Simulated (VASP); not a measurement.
# Si8W3 (a cell with a defect) in VASP: notebook

Si8W3 (a cell with a defect) is run at these levels: PBE; tasks: single point, relaxation of the atoms.

Everything below comes from runs of VASP 6.6.1. Logs are shortened: lines on timing, memory, paths and dates and some standing lists are left out, and cuts for length are marked.

### Step 1. The cell of the first run

The cell holds a defect, 11 atoms: a = 4.567 Å, b = 4.567 Å, c = 7.868 Å, α = 90.00°, β = 90.00°, γ = 90.00°.

### Step 2. Single point, PBE

File INCAR:

```
SYSTEM = Si8W3
PREC = Accurate
ENCUT = 520
EDIFF = 1E-6
ISMEAR = 1
SIGMA = 0.1
LREAL = .FALSE.
LASPH = .TRUE.
NELM = 100
ALGO = Normal
ISIF = 2
LWAVE = .FALSE.
LCHARG = .FALSE.
GGA = PE
NBANDS = 48
```

File KPOINTS:

```
regular mesh
0
G
  4 4 3
  0 0 0
```

File POSCAR:

```
Si8W3
1.0
    3.2292007300      3.2292007300      0.0000000000
   -3.2292007300      3.2292007300      0.0000000000
    0.0000000000      0.0000000000      7.8679106400
Si W
8 3
Direct
    0.0250476891     -0.0010233603      0.3413810582
    0.0002800876      0.4989159300      0.8305919298
    0.4961716323      0.0025978870      0.8334502909
    0.5002210724      0.4765711680      0.3413116940
   -0.0256104691     -0.0000777490      0.6588494119
   -0.0008710996      0.4999674254      0.1696268992
    0.5032336874     -0.0037082185      0.1667742594
    0.4991991741      0.5223238301      0.6589284158
   -0.0002997363     -0.0005383288      0.0001076374
   -0.0002792374      0.4994392100      0.5001183455
    0.4996989201      0.4994603993      0.0001075728
```

Potentials or basis: VASP PAW PBE potentials, release 64 (Si, W_sv).

Launch:

```bash
> cat potpaw_PBE.64/Si/POTCAR potpaw_PBE.64/W_sv/POTCAR > POTCAR
> mpirun -np 1 vasp_std > vasp.out
```

OUTCAR:

```text
SYSTEM = Si8W3
   PREC = Accurate
   ENCUT = 520
   EDIFF = 1E-6
   ISMEAR = 1
   LREAL = .FALSE.
   LASPH = .TRUE.
   NELM = 100
   ISIF = 2
   GGA = PE

 ion  position               nearest neighbor table
   1  0.025  0.999  0.341-   5 2.51   7 2.58  10 2.60  10 2.61   6 2.65   6 2.66   9 2.69   7 2.75
                             4 3.08
   2  0.000  0.499  0.831-  10 2.60  11 2.64   9 2.64   9 2.65  11 2.65   8 2.65   5 2.65   8 2.66
                             5 2.66   6 2.67
   3  0.496  0.003  0.833-   5 2.58   8 2.59   9 2.62  11 2.62   7 2.62  11 2.65   9 2.65   8 2.74
                             5 2.75
   4  0.500  0.477  0.341-   8 2.51   7 2.59  10 2.60  10 2.61   6 2.65   6 2.66  11 2.69   7 2.74
                             1 3.08
   5  0.974  1.000  0.659-   1 2.51   3 2.58  10 2.60  10 2.61   2 2.65   2 2.66   9 2.69   3 2.75
                             8 3.08
   6  0.999  0.500  0.170-  10 2.60  11 2.64   9 2.64   9 2.65  11 2.65   4 2.65   1 2.65   4 2.66
                             1 2.66   2 2.67
   7  0.503  0.996  0.167-   1 2.58   4 2.59   9 2.62  11 2.62   3 2.62  11 2.65   9 2.65   4 2.74
                             1 2.75
   8  0.499  0.522  0.659-   4 2.51   3 2.59  10 2.60  10 2.61   2 2.65   2 2.66  11 2.69   3 2.74
                             5 3.08
   9  1.000  0.999  0.000-   3 2.62   7 2.62   2 2.64   6 2.64   6 2.65   2 2.65   3 2.65   7 2.65
                             5 2.69   1 2.69  11 3.23  11 3.23  11 3.23  11 3.23
  10  1.000  0.499  0.500-   2 2.60   6 2.60   8 2.60   4 2.60   5 2.60   1 2.60   4 2.61   1 2.61
                             8 2.61   5 2.61
  11  0.500  0.499  0.000-   7 2.62   3 2.62   2 2.64   6 2.64   3 2.65   7 2.65   6 2.65   2 2.65
                             8 2.69   4 2.69   9 3.23   9 3.23   9 3.23   9 3.23

  LATTYP: Found a simple tetragonal cell.
 ALAT       =     4.5667794680
 C/A-ratio  =     1.7228575838

  Lattice vectors:

 A1 = (   3.2292007300,   3.2292007300,   0.0000000000)
 A2 = (  -3.2292007300,   3.2292007300,   0.0000000000)
 A3 = (   0.0000000000,   0.0000000000,   7.8679106400)

Analysis of symmetry for initial positions (statically):
=====================================================================
 Subroutine PRICEL returns:
 Original cell was already a primitive cell.

 Routine SETGRP: Setting up the symmetry group for a
 simple tetragonal supercell.

 Subroutine GETGRP returns: Found  1 space group operations
 (whereof  1 operations were pure point group operations)
 out of a pool of 16 trial point group operations.

The static configuration has the point symmetry C_1 .

Analysis of symmetry for dynamics (positions and initial velocities):
=====================================================================
 Subroutine PRICEL returns:
 Original cell was already a primitive cell.

 Routine SETGRP: Setting up the symmetry group for a
 simple tetragonal supercell.

 Subroutine GETGRP returns: Found  1 space group operations
 (whereof  1 operations were pure point group operations)
 out of a pool of 16 trial point group operations.

The dynamic configuration has the point symmetry C_1 .

 Subroutine INISYM returns: Found  1 space group operations
 (whereof  1 operations are pure point group operations),
 and found     1 'primitive' translations

----------------------------------------------------------------------------------------

                                     Primitive cell

  volume of cell :     164.0890

  direct lattice vectors                    reciprocal lattice vectors
     3.229200730  3.229200730  0.000000000     0.154837076  0.154837076  0.000000000
    -3.229200730  3.229200730  0.000000000    -0.154837076  0.154837076  0.000000000
     0.000000000  0.000000000  7.867910640     0.000000000  0.000000000  0.127098546

  length of vectors
     4.566779468  4.566779468  7.867910640     0.218972693  0.218972693  0.127098546

  position of ions in fractional coordinates (direct lattice)
     0.025047689  0.998976640  0.341381058
     0.000280088  0.498915930  0.830591930
[... 25 lines left out ...]

 KPOINTS: regular mesh

Automatic generation of k-mesh.
 Grid dimensions read from file:
 generate k-points for:    4    4    3

 Generating k-lattice:

  Cartesian coordinates                     Fractional coordinates (reciprocal lattice)
     0.038709269  0.038709269  0.000000000     0.250000000  0.000000000  0.000000000
    -0.038709269  0.038709269  0.000000000     0.000000000  0.250000000  0.000000000
     0.000000000  0.000000000  0.042366182     0.000000000  0.000000000  0.333333333

  Length of vectors
     0.054743173  0.054743173  0.042366182

  Shift w.r.t. Gamma in fractional coordinates (k-lattice)
     0.000000000  0.000000000  0.000000000

 Subroutine IBZKPT returns following result:
 ===========================================

 Found     26 irreducible k-points:

 Following reciprocal coordinates:
            Coordinates               Weight
  0.000000  0.000000  0.000000      1.000000
  0.250000  0.000000  0.000000      2.000000
  0.000000  0.250000  0.000000      2.000000
  0.500000  0.000000  0.000000      1.000000
  0.000000  0.500000  0.000000      1.000000
  0.250000  0.250000  0.000000      2.000000
[... 16 lines left out ...]
 -0.250000  0.500000  0.333333      2.000000
  0.500000 -0.250000  0.333333      2.000000
 [... further k-points ...]
   k-points           NKPTS =     26   k-points in BZ     NKDIM =     26   number of bands    NBANDS=     48
   number of dos      NEDOS =    301   number of ions     NIONS =     11
   total plane-waves  NPLWV =  77760
   dimension x,y,z NGX =    36 NGY =   36 NGZ =   60
   dimension x,y,z NGXF=    72 NGYF=   72 NGZF=  120
   ions per type =               8   3
   NGX,Y,Z   is equivalent  to a cutoff of  13.11, 13.11, 12.68 a.u.
   NGXF,Y,Z  is equivalent  to a cutoff of  26.21, 26.21, 25.36 a.u.
 SYSTEM =  Si8W3
   PREC   = accura    normal or accurate (medium, high low for compatibility)
   ISTART =      0    job   : 0-new  1-cont  2-samecut
   ICHARG =      2    charge: 1-file 2-atom 10-const
   ISPIN  =      1    spin polarized calculation?
   LNONCOLLINEAR =      F non collinear calculations
   LSORBIT =      F    spin-orbit coupling
   LASPH  =      T    aspherical Exc in radial PAW
   ENCUT  =  520.0 eV  38.22 Ry    6.18 a.u.   8.49  8.49 14.63*2*pi/ulx,y,z
   NELM   =    100;   NELMIN=  2; NELMDL= -5     # of ELM steps
   EDIFF  = 0.1E-05   stopping-criterion for ELM
   LREAL  =      F    real-space projection
   EDIFFG = 0.1E-04   stopping-criterion for IOM
   NSW    =      0    number of steps for IOM
   IBRION =     -1    ionic relax: 0-MD 1-quasi-New 2-CG
   NFREE  =      0    steps in history (QN), initial steepest desc. (CG)
   ISIF   =      2    stress and relaxation
   ISYM   =      2    0-nonsym 1-usesym 2-fastsym
   POTIM  = 0.5000    time-step for ionic-motion
   TEBEG  =    0.0;   TEEND  =   0.0 temperature during run
   PSTRESS=    0.0 pullay stress
   NELECT =      74.0000    total number of electrons
   NUPDOWN=      -1.0000    fix difference up-down
   EMIN   =  10.00;   EMAX   =-10.00  energy-range for DOS
   EFERMI =   0.00;   METHOD = LEGACY
   ISMEAR =     1;   SIGMA  =   0.10  broadening in eV -4-tet -1-fermi 0-gaus
   EFERMI_NEDOS =   21; number of points for ismear=-14 and -15
   IALGO  =     38    algorithm
   IMIX   =      4    mixing-type and parameters
     AMIX     =   0.40;   BMIX     =  1.00
     AMIX_MAG =   1.60;   BMIX_MAG =  1.00
  volume/ion in A,a.u.               =      14.92       100.67
  Fermi-wavevector in a.u.,A,eV,Ry     =   1.255429  2.372417 21.444177  1.576103
  Thomas-Fermi vector in A             =   2.389186
   LORBIT       =      0    0 simple, 1 ext, 2 COOP (PROOUT), +10 PAW based schemes
   GGA     = PE    functional components
   LHFCALC =     F    Hartree Fock is set to
   AEXX    =    0.0000 exact exchange contribution
   IVDW    =     0    specifies the selected vdW correction
   LEPSILON=     F    determine dielectric tensor
   LRPA    =     F    only Hartree local field effects (RPA)
 non-spin polarized calculation
 Methfessel and Paxton  Order N= 1 SIGMA  =   0.10
  energy-cutoff  :      520.00
  volume of cell :      164.09
 maximum number of plane-waves:      4451
 NGX is ok and might be reduce to    36

 number of electron      73.9999994 magnetization

 Free energy of the ion-electron system (eV)
  ---------------------------------------------------
  ext. energy  EPLUGINS =         0.00000000
  ---------------------------------------------------
  free energy    TOTEN  =       -83.28744191 eV

  energy without entropy =      -83.28807119  energy(sigma->0) =      -83.28765167

 E-fermi :   9.9949     XC(G=0): -11.7673

 val. band max:        9.9681322404   @ k =   0.0000   0.5000   0.3333
 cond. band min:      10.1694834102   @ k =   0.5000   0.5000   0.3333
 fundamental gap:      0.2013511698
 Fermi energy:         9.9949358539

 k-point     1 :       0.0000    0.0000    0.0000
  band No.  band energies     occupation
      1     -63.7317      2.00000
      2     -63.7178      2.00000
      3     -63.2482      2.00000
      4     -28.1076      2.00000
      5     -28.1064      2.00000
      6     -27.9771      2.00000
[... 1213 lines left out ...]
     47      13.8402      0.00000
     48      14.3463      0.00000

 [... further k-points ...]

------------------------ aborting loop because EDIFF is reached ----------------------------------------

  FORCE on cell =-STRESS in cart. coord.  units (eV):
  Direction    XX          YY          ZZ          XY          YZ          ZX
  --------------------------------------------------------------------------------------
  -------------------------------------------------------------------------------------
  Total       -3.0568239     -3.2296678     -3.2948481      0.0062330     -0.0025973      0.0782539
  in kB      -29.8470565    -31.5347173    -32.1711422      0.0608598     -0.0253603      0.7640768
  external PRESSURE =     -31.1843053 kB  Pullay stress =       0.0000000 kB

 VOLUME and BASIS-vectors are now :
 -----------------------------------------------------------------------------
  energy-cutoff  :      520.00
  volume of cell :      164.09
      direct lattice vectors                 reciprocal lattice vectors
     3.229200730  3.229200730  0.000000000     0.154837076  0.154837076  0.000000000
    -3.229200730  3.229200730  0.000000000    -0.154837076  0.154837076  0.000000000
     0.000000000  0.000000000  7.867910640     0.000000000  0.000000000  0.127098546

 POSITION                                       TOTAL-FORCE (eV/Angst)
 -----------------------------------------------------------------------------------
     -3.14501      3.30678      2.68596         0.007955      0.011263      0.002277
     -1.61020      1.61200      6.53502         0.000824      0.000558     -0.000845
      1.59385      1.61063      6.55751         0.009541      0.001815     -0.005729
      0.07637      3.15426      2.68541         0.007935     -0.010699      0.000100
     -0.08245      6.37545      5.18377        -0.007769     -0.011640     -0.002427
      1.61189      4.84088      1.33461        -0.001509     -0.000064      0.001388
     -1.59218      4.84227      1.31216        -0.009870     -0.001176      0.005516
     -0.07467      3.29870      5.18439        -0.007812      0.010849     -0.000824
      0.00077      6.45570      0.00085         0.000925     -0.000558      0.000729
      1.61551      4.84109      3.93489        -0.001249     -0.000099     -0.001028
      0.00077      3.22649      0.00085         0.001028     -0.000247      0.000842
 -----------------------------------------------------------------------------------
    total drift:                                0.000017     -0.000035      0.000026

  FREE ENERGIE OF THE ION-ELECTRON SYSTEM (eV)
  ---------------------------------------------------
  free  energy   TOTEN  =       -83.2874419122 eV

  energy  without entropy=      -83.2880711877  energy(sigma->0) =      -83.28765167
```

Run time: 2.9 min. Hardware: 1 thread of AMD EPYC 7R13 (Zen 3), shared host; peak memory 0.32 GiB.

Results:

```yaml
Free_energy: -83.2874 eV
Pressure: -3.1 GPa
Largest_force: 0.014 eV/Å
Band_gap_on_the_k_mesh: zero (bands 37 and 38 overlap by 0.42 eV)
```

Forces on the atoms (eV/Å):
```
Si   0.008  0.011  0.002
Si   0.001  0.001 -0.001
Si   0.010  0.002 -0.006
Si   0.008 -0.011  0.000
Si  -0.008 -0.012 -0.002
Si  -0.002  0.000  0.001
Si  -0.010 -0.001  0.006
Si  -0.008  0.011 -0.001
W    0.001 -0.001  0.001
W   -0.001  0.000 -0.001
W    0.001  0.000  0.001
```

Caveat: spin-orbit coupling is left out, which moves the levels of the heavy elements.

### Step 3. Single point, PBE

File INCAR:

```
SYSTEM = Si8W3
ALGO = Normal
EDIFF = 1E-6
ENCUT = 520
GGA = PE
ISIF = 2
ISMEAR = 1
LASPH = .TRUE.
LCHARG = .TRUE.
LELF = .TRUE.
LREAL = .FALSE.
LVHAR = .TRUE.
LWAVE = .FALSE.
NBANDS = 48
NELM = 60
PREC = Accurate
SIGMA = 0.1
```

File KPOINTS:

```
k-points
0
G
  4 4 3
  0 0 0
```

File POSCAR:

```
Si8W3
1.0
    3.2292007300      3.2292007300      0.0000000000
   -3.2292007300      3.2292007300      0.0000000000
    0.0000000000      0.0000000000      7.8679106400
Si W
8 3
Direct
    0.0250476842     -0.0010234731      0.3413811014
    0.0002801003      0.4989158726      0.8305919194
    0.4961716951      0.0025978565      0.8334502386
    0.5002209943      0.4765711793      0.3413117056
   -0.0256103621     -0.0000777282      0.6588493740
   -0.0008711134      0.4999673712      0.1696268630
    0.5032336593     -0.0037081931      0.1667742632
    0.4991992244      0.5223238321      0.6589284293
   -0.0002997646     -0.0005382137      0.0001076525
   -0.0002791712      0.4994392219      0.5001182881
    0.4996988837      0.4994604346      0.0001075254
```

Potentials or basis: VASP PAW PBE potentials, release 64 (Si, W_sv).

Launch:

```bash
> cat potpaw_PBE.64/Si/POTCAR potpaw_PBE.64/W_sv/POTCAR > POTCAR
> mpirun -np 1 vasp_std > vasp.out
```

It took 3 min on 1 thread of AMD EPYC 7R13 (Zen 3), shared host; peak memory 0.32 GiB.

The run converged. Its results:

```
Free energy            : -83.2874 eV
Pressure               : -3.1 GPa
Largest force          : 0.014 eV/Å
Band gap on the k mesh : zero (bands 37 and 38 overlap by 0.42 eV)
```

Forces on the atoms (eV/Å):
```
Si   0.008  0.011  0.002
Si   0.001  0.001 -0.001
Si   0.010  0.002 -0.006
Si   0.008 -0.011  0.000
Si  -0.008 -0.012 -0.002
Si  -0.002  0.000  0.001
Si  -0.010 -0.001  0.006
Si  -0.008  0.011 -0.001
W    0.001 -0.001  0.001
W   -0.001  0.000 -0.001
W    0.001  0.000  0.001
```

Stress tensor (GPa, compression positive):
```
-2.98  0.01  0.08
 0.01 -3.15  0.00
 0.08  0.00 -3.22
```

Levels at points of the mesh, in eV from the Fermi level:
```
           k point  band 35  band 36  band 37  band 38  band 39  band 40
(0.00, 0.00, 0.00)    -0.69    -0.61    -0.18    -0.18     0.99     2.14
(0.50, 0.00, 0.00)    -1.29    -1.18    -0.34     1.09     1.15     1.42
(0.00, 0.50, 0.00)    -1.29    -1.18    -0.35     1.09     1.15     1.42
(0.50, 0.50, 0.00)    -0.72    -0.28    -0.27     2.39     2.44     2.57
```

Caveat: spin-orbit coupling is left out, which moves the levels of the heavy elements.

[end of part 1 of 2]

The gap in the log of VASP goes by the Fermi energy; the results here count the filled bands.